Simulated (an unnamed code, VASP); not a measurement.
**One calculation of HgTe, two programs**

```xyz
6
Lattice="4.6424 0.0060 -0.0008 -2.3160 3.9719 -0.0129 -0.0018 -0.0343 10.3484" Properties=species:S:1:pos:R:3 pbc="T T T"
Hg    0.7063    1.1160   -0.0579
Hg   -1.6264    2.7113    6.7514
Hg    3.4254   -0.0951    3.5012
Te    1.1585    1.8751    4.9400
Te   -1.2089    2.0527    1.8111
Te    2.3560   -0.0947    8.6644
```

Change from the starting cell: kmesh displaced: [2, 2, 1] Gamma-centred.

Alike in both runs: task single point; functional PBE; k mesh 2 × 2 × 1; occupations gaussian, width 0.02 eV; no spin polarisation.

|  | VASP | unnamed code |
| --- | --- | --- |
| version | VASP 6.6.1 | unnamed code |
| potentials or method | VASP PAW PBE potentials, release 64 (Hg, Te), cutoff 520 eV | scalar-relativistic, plane waves, PAW |
| valence electrons in the cell | 54 | 108 |

VASP gave:

| Item | Value |
| --- | --- |
| gap on the k mesh at the Fermi level (eV) | 0.41 |
| least direct gap on the mesh (eV) | 0.93 |
| pressure (GPa) | 6.1 |
| traceless stress, the component that is largest in VASP (GPa) | 2.65 |
| rms of the force components (eV/Å) | 0.998 |

Question: Estimate the unnamed code's values.

Answer: gap on the k mesh at the Fermi level (eV): 0.42; least direct gap on the mesh (eV): 0.95; pressure (GPa): 5.9; traceless stress, the component that is largest in VASP (GPa): 2.60; rms of the force components (eV/Å): 0.977.

Atom by atom the forces differ by 0.026 eV/Å (rms over components). VASP's potentials hold 54 valence electrons a cell and the unnamed code's 108, so a difference there can come from the potentials and not from the codes.

The k mesh is coarse, so the values compare programs but aren't converged. Spin-orbit coupling is off throughout.

How long it took:

|  | VASP | unnamed code |
| --- | --- | --- |
| wall time | not given | 7.8 s |
| run on | 1 core | 1 thread |
| processor | Intel Xeon 8259CL | AMD EPYC (Zen 3) |
| launch command | `mpirun -np 1 vasp_std > vasp.out` | `dft run input.yaml --threads 1 --pin off --max-ram 2560MiB --backend cpu --events-out ev --progress --plain --runs-dir out` |

Each run was timed once on a host shared with other jobs, which can slow it. A run may also have computed things that aren't shown. The unnamed code was a development build.
